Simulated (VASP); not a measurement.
The system is Se.

```
Se
1.0
     2.43145    0.00000    0.00000
    -0.81048    2.29240    0.00000
    -0.81048   -1.14620    1.98527
Se
1
Direct
  0.00000 0.00000 0.00000
```

This isn't the form of Se at room conditions, which is trigonal, of chains.

| Item | Value |
| --- | --- |
| Program | VASP 6.6.1 |
| Task | relaxation of cell and atoms |
| Functional | PBE |
| Dispersion | D3(BJ) |
| Potentials or basis | VASP PAW PBE potentials, release 64 (Se) |
| Cutoff | 500 eV |
| k mesh | 19 × 19 × 19 |
| Occupations | methfessel-paxton, width 0.05 eV |
| Spin | no spin polarisation |

At the start: pressure 160.1 GPa; volume 11.07 Å³/atom.

Where does the relaxation end?

Over 8 steps the energy falls by 2529.6 meV/atom and the volume is 19.51 Å³/atom (+76.3 %); space group Im-3m (No. 229, to 0.1 Å) before and after.

The path:
```csv
step,energy change (eV),largest force (eV/Å),pressure (GPa),volume (Å³)
1,0.0000,0.0000,160.11,11.07
2,-1.1796,0.0000,-10.42,39.90
3,-2.5145,0.0000,-4.09,20.64
4,-2.5251,0.0000,-2.34,20.12
5,-2.5296,0.0000,0.12,19.48
6,-2.5292,0.0000,-0.70,19.69
7,-2.5296,0.0000,0.18,19.47
8,-2.5296,0.0000,0.00,19.51
```

Final structure:
```
CELL_PARAMETERS angstrom
2.93747 0.00000 0.00000
-0.97916 2.76948 0.00000
-0.97916 -1.38474 2.39844
ATOMIC_POSITIONS crystal
Se 0.00000 0.00000 0.00000
```

Caveat: the volume moved by over 15 % at a fixed basis, so the end points are rough.

Run time: the PBE+D3(BJ) cell relaxation behind this needed 2.7 min of wall time on one MPI rank of Intel Xeon 8259CL. The command was `mpirun -np 1 vasp_std > vasp.out`. The host was shared with other jobs, which can slow a run.
